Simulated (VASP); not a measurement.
# Rb (Fd-3m) in VASP: a series of runs, part 2 of 2

VASP 6.6.1. Earlier steps stand in the parts before.

## (4) Single point, revPBE (162.82 Å³/atom)

This run uses another cell than the first one, of 162.82 Å³/atom.

File INCAR:

```
ALGO = Normal ; EDIFF = 1E-6
ENCUT = 520 ; GGA = RE
ISIF = 2 ; ISMEAR = -1
LASPH = T ; LCHARG = T
LELF = T ; LREAL = F
LVHAR = T ; LWAVE = F
NBANDS = 16 ; NELM = 60
PREC = Accurate ; SIGMA = 0.1
```

File KPOINTS:

```
k-points
0
Gamma
  6 6 6
```

File POSCAR:

```
Rb
1.0
    0.0000000000      5.4605040938      5.4605040938
    5.4605040938      0.0000000000      5.4605040938
    5.4605040938      5.4605040938      0.0000000000
Rb
2
Direct
    0.1250000000      0.1250000000      0.1250000000
    0.8750000000      0.8750000000      0.8750000000
```

Potentials or basis: VASP PAW PBE potentials, release 64 (Rb_sv).

The run is started by

```bash
cat potpaw_PBE.64/Rb_sv/POTCAR > POTCAR
mpirun -np 1 vasp_std > vasp.out
```

OUTCAR:

```text
EDIFF = 1E-6
   ENCUT = 520
   GGA = RE
   ISIF = 2
   ISMEAR = -1
   LASPH = T
   LREAL = F
   NELM = 60
   PREC = Accurate

 ion  position               nearest neighbor table
   1  0.125  0.125  0.125-   2 4.73   2 4.73   2 4.73   2 4.73
   2  0.875  0.875  0.875-   1 4.73   1 4.73   1 4.73   1 4.73

  LATTYP: Found a face centered cubic cell.
 ALAT       =    10.9210081876

  Lattice vectors:

 A1 = (   0.0000000000,   5.4605040938,   5.4605040938)
 A2 = (   5.4605040938,   0.0000000000,   5.4605040938)
 A3 = (   5.4605040938,   5.4605040938,   0.0000000000)

Analysis of symmetry for initial positions (statically):
=====================================================================
 Subroutine PRICEL returns:
 Original cell was already a primitive cell.

 Routine SETGRP: Setting up the symmetry group for a
 face centered cubic supercell.

 Subroutine GETGRP returns: Found 48 space group operations
 (whereof 12 operations were pure point group operations)
 out of a pool of 48 trial point group operations.

The static configuration has the point symmetry D_3d.
 The point group associated with its full space group is O_h .

Analysis of symmetry for dynamics (positions and initial velocities):
=====================================================================
 Subroutine PRICEL returns:
 Original cell was already a primitive cell.

 Routine SETGRP: Setting up the symmetry group for a
 face centered cubic supercell.

 Subroutine GETGRP returns: Found 48 space group operations
 (whereof 12 operations were pure point group operations)
 out of a pool of 48 trial point group operations.

The dynamic configuration has the point symmetry D_3d.
 The point group associated with its full space group is O_h .

 Subroutine INISYM returns: Found 48 space group operations
 (whereof 12 operations are pure point group operations),
 and found     1 'primitive' translations

----------------------------------------------------------------------------------------

                                     Primitive cell

  volume of cell :     325.6328

  direct lattice vectors                    reciprocal lattice vectors
     0.000000000  5.460504094  5.460504094    -0.091566638  0.091566638  0.091566638
     5.460504094  0.000000000  5.460504094     0.091566638 -0.091566638  0.091566638
     5.460504094  5.460504094  0.000000000     0.091566638  0.091566638 -0.091566638

  length of vectors
     7.722318947  7.722318947  7.722318947     0.158598069  0.158598069  0.158598069

  position of ions in fractional coordinates (direct lattice)
     0.125000000  0.125000000  0.125000000
     0.875000000  0.875000000  0.875000000

  ion indices of the primitive-cell ions
   primitive index   ion index
                 1           1
                 2           2

----------------------------------------------------------------------------------------

 KPOINTS: k-points

Automatic generation of k-mesh.
 Grid dimensions read from file:
 generate k-points for:    6    6    6

 Generating k-lattice:

  Cartesian coordinates                     Fractional coordinates (reciprocal lattice)
    -0.015261106  0.015261106  0.015261106     0.166666667  0.000000000  0.000000000
     0.015261106 -0.015261106  0.015261106     0.000000000  0.166666667  0.000000000
     0.015261106  0.015261106 -0.015261106     0.000000000  0.000000000  0.166666667

  Length of vectors
     0.026433011  0.026433011  0.026433011

  Shift w.r.t. Gamma in fractional coordinates (k-lattice)
     0.000000000  0.000000000  0.000000000

 Subroutine IBZKPT returns following result:
 ===========================================

 Found     16 irreducible k-points:

 Following reciprocal coordinates:
            Coordinates               Weight
  0.000000  0.000000  0.000000      1.000000
  0.166667  0.000000  0.000000      8.000000
  0.333333  0.000000  0.000000      8.000000
  0.500000  0.000000  0.000000      4.000000
  0.166667  0.166667  0.000000      6.000000
  0.333333  0.166667  0.000000     24.000000
[... 8 lines left out ...]
 -0.333333  0.333333  0.166667     24.000000
 -0.333333  0.500000  0.166667     12.000000
   k-points           NKPTS =     16   k-points in BZ     NKDIM =     16   number of bands    NBANDS=     16
   number of dos      NEDOS =    301   number of ions     NIONS =      2
   total plane-waves  NPLWV = 216000
   dimension x,y,z NGX =    60 NGY =   60 NGZ =   60
   dimension x,y,z NGXF=   120 NGYF=  120 NGZF=  120
   ions per type =               2
   NGX,Y,Z   is equivalent  to a cutoff of  12.92, 12.92, 12.92 a.u.
   NGXF,Y,Z  is equivalent  to a cutoff of  25.83, 25.83, 25.83 a.u.
 SYSTEM =  unknown system
   PREC   = accura    normal or accurate (medium, high low for compatibility)
   ISTART =      0    job   : 0-new  1-cont  2-samecut
   ICHARG =      2    charge: 1-file 2-atom 10-const
   ISPIN  =      1    spin polarized calculation?
   LNONCOLLINEAR =      F non collinear calculations
   LSORBIT =      F    spin-orbit coupling
   LASPH  =      T    aspherical Exc in radial PAW
   ENCUT  =  520.0 eV  38.22 Ry    6.18 a.u.  14.36 14.36 14.36*2*pi/ulx,y,z
   NELM   =     60;   NELMIN=  2; NELMDL= -5     # of ELM steps
   EDIFF  = 0.1E-05   stopping-criterion for ELM
   LREAL  =      F    real-space projection
   EDIFFG = 0.1E-04   stopping-criterion for IOM
   NSW    =      0    number of steps for IOM
   IBRION =     -1    ionic relax: 0-MD 1-quasi-New 2-CG
   NFREE  =      0    steps in history (QN), initial steepest desc. (CG)
   ISIF   =      2    stress and relaxation
   ISYM   =      2    0-nonsym 1-usesym 2-fastsym
   POTIM  = 0.5000    time-step for ionic-motion
   TEBEG  =    0.0;   TEEND  =   0.0 temperature during run
   PSTRESS=    0.0 pullay stress
   NELECT =      18.0000    total number of electrons
   NUPDOWN=      -1.0000    fix difference up-down
   EMIN   =  10.00;   EMAX   =-10.00  energy-range for DOS
   EFERMI =   0.00;   METHOD = LEGACY
   ISMEAR =    -1;   SIGMA  =   0.10  broadening in eV -4-tet -1-fermi 0-gaus
   EFERMI_NEDOS =   21; number of points for ismear=-14 and -15
   IALGO  =     38    algorithm
   IMIX   =      4    mixing-type and parameters
     AMIX     =   0.40;   BMIX     =  1.00
     AMIX_MAG =   1.60;   BMIX_MAG =  1.00
  volume/ion in A,a.u.               =     162.82      1098.74
  Fermi-wavevector in a.u.,A,eV,Ry     =   0.623624  1.178479  5.291402  0.388907
  Thomas-Fermi vector in A             =   1.683896
   LORBIT       =      0    0 simple, 1 ext, 2 COOP (PROOUT), +10 PAW based schemes
   GGA     = RE    functional components
   LHFCALC =     F    Hartree Fock is set to
   AEXX    =    0.0000 exact exchange contribution
   IVDW    =     0    specifies the selected vdW correction
   LEPSILON=     F    determine dielectric tensor
   LRPA    =     F    only Hartree local field effects (RPA)
 non-spin polarized calculation
  energy-cutoff  :      520.00
  volume of cell :      325.63
 maximum number of plane-waves:      8801
 NGX is ok and might be reduce to    60

 number of electron      18.0000000 magnetization

 Free energy of the ion-electron system (eV)
  ---------------------------------------------------
  ext. energy  EPLUGINS =         0.00000000
  ---------------------------------------------------
  free energy    TOTEN  =        -1.19021103 eV

  energy without entropy =       -1.13165829  energy(sigma->0) =       -1.16093466

 E-fermi :  -0.8266     XC(G=0):  -4.0442

 val. band max:       -1.0556101141   @ k =  -0.3333   0.3333   0.1667
 cond. band min:      -0.8213740868   @ k =   0.5000   0.5000   0.0000
 fundamental gap:      0.2342360273
 Fermi energy:        -0.8266475401

 k-point     1 :       0.0000    0.0000    0.0000
  band No.  band energies     occupation
      1     -30.2307      2.00000
      2     -30.2246      2.00000
      3     -14.3353      2.00000
      4     -14.3353      2.00000
      5     -14.3353      2.00000
      6     -14.2884      2.00000
[... 8 lines left out ...]
     15       1.3754      0.00000
     16       1.4010      0.00000
[... 267 lines left out ...]
 k-point    16 :      -0.3333    0.5000    0.1667
  band No.  band energies     occupation
      1     -30.2277      2.00000
      2     -30.2277      2.00000
      3     -14.3444      2.00000
      4     -14.3444      2.00000
      5     -14.3122      2.00000
      6     -14.3122      2.00000
[... 8 lines left out ...]
     15       1.7820      0.00000
     16       1.7820      0.00000

------------------------ aborting loop because EDIFF is reached ----------------------------------------

  FORCE on cell =-STRESS in cart. coord.  units (eV):
  Direction    XX          YY          ZZ          XY          YZ          ZX
  --------------------------------------------------------------------------------------
  -------------------------------------------------------------------------------------
  Total       -0.0597178     -0.0597178     -0.0597178     -0.0000000      0.0000000      0.0000000
  in kB       -0.2938234     -0.2938234     -0.2938234     -0.0000000      0.0000000      0.0000000
  external PRESSURE =      -0.2938234 kB  Pullay stress =       0.0000000 kB

 VOLUME and BASIS-vectors are now :
 -----------------------------------------------------------------------------
  energy-cutoff  :      520.00
  volume of cell :      325.63
      direct lattice vectors                 reciprocal lattice vectors
     0.000000000  5.460504094  5.460504094    -0.091566638  0.091566638  0.091566638
     5.460504094  0.000000000  5.460504094     0.091566638 -0.091566638  0.091566638
     5.460504094  5.460504094  0.000000000     0.091566638  0.091566638 -0.091566638

 POSITION                                       TOTAL-FORCE (eV/Angst)
 -----------------------------------------------------------------------------------
      1.36513      1.36513      1.36513        -0.000000      0.000000      0.000000
      9.55588      9.55588      9.55588         0.000000     -0.000000     -0.000000
 -----------------------------------------------------------------------------------
    total drift:                               -0.000000      0.000000     -0.000000

  FREE ENERGIE OF THE ION-ELECTRON SYSTEM (eV)
  ---------------------------------------------------
  free  energy   TOTEN  =        -1.1902110298 eV

  energy  without entropy=       -1.1316582855  energy(sigma->0) =       -1.16093466
```

It took 3.6 min on 1 thread of Oxide Virtual Turin-like, shared host; peak memory 0.45 GiB.

Results:

* Free energy: -1.1902 eV
* Pressure: 0.0 GPa
* Band gap on the k mesh: zero (bands 9 and 10 overlap by 0.07 eV)

Caveat: the PAW data sets were made with another functional, which shifts forces and pressure a little.

## (5) Single point, revPBE (169.08 Å³/atom)

This run uses another cell than the first one, of 169.08 Å³/atom.

File INCAR:

```
SYSTEM = Rb
PREC = Accurate
ENCUT = 520
EDIFF = 1E-7
ISMEAR = -1
SIGMA = 0.1
LREAL = .FALSE.
LASPH = .TRUE.
NELM = 100
ALGO = Normal
ISIF = 2
LWAVE = .FALSE.
LCHARG = .FALSE.
GGA = RE
NBANDS = 16
```

File KPOINTS:

```
Automatic mesh
0
G
  6 6 6
  0 0 0
```

File POSCAR:

```
Rb
1.0
    0.0000000000      5.5296317373      5.5296317373
    5.5296317373      0.0000000000      5.5296317373
    5.5296317373      5.5296317373      0.0000000000
Rb
2
Direct
    0.1250000000      0.1250000000      0.1250000000
    0.8750000000      0.8750000000      0.8750000000
```

The run is started by

```bash
cat potpaw_PBE.64/Rb_sv/POTCAR > POTCAR
mpirun -np 1 vasp_std > vasp.out
```

Wall time 3.3 min (1 thread of Oxide Virtual Turin-like, shared host); peak memory 0.46 GiB.

Results (log left out):

```yaml
Free_energy: -1.1871 eV
Pressure: -0.1 GPa
Band_gap_on_the_k_mesh: zero (bands 9 and 10 overlap by 0.07 eV)
```

Levels at points of the mesh, in eV from the Fermi level:
```csv
k point,band 5,band 6,band 7,band 8,band 9,band 10,band 11,band 12,band 13,band 14
"(0.00, 0.00, 0.00)",-13.51,-13.46,-13.46,-13.46,-1.29,1.91,1.91,1.91,2.17,2.17
"(0.50, 0.00, 0.00)",-13.50,-13.47,-13.46,-13.46,-0.53,0.05,1.77,1.77,1.85,1.96
"(0.50, 0.50, 0.00)",-13.49,-13.49,-13.46,-13.46,0.00,0.00,1.16,1.16,1.41,1.41
```

Caveat: the PAW data sets were made with another functional, which shifts forces and pressure a little.

## (6) Overview

```csv
cell,gap on the mesh (eV),pressure (GPa)
"a = 7.622 Å, angles 60.0°, 2 atoms",none,0.0
"a = 7.722 Å, angles 60.0°, 2 atoms",none,0.0
"a = 7.820 Å, angles 60.0°, 2 atoms",none,-0.1
```

Alike in all rows: task single point; level revPBE; potentials or basis VASP PAW PBE potentials, release 64 (Rb_sv); no spin polarisation; k mesh 6 × 6 × 6; cutoff (eV) 520; smearing fermi-dirac 0.1 eV.

Caveats: the PAW data sets were made with another functional, which shifts forces and pressure a little.

Total energies depend on the potentials used, so only differences within one code and one set of settings carry meaning.

The gap in the log of VASP goes by the Fermi energy; the results here count the filled bands.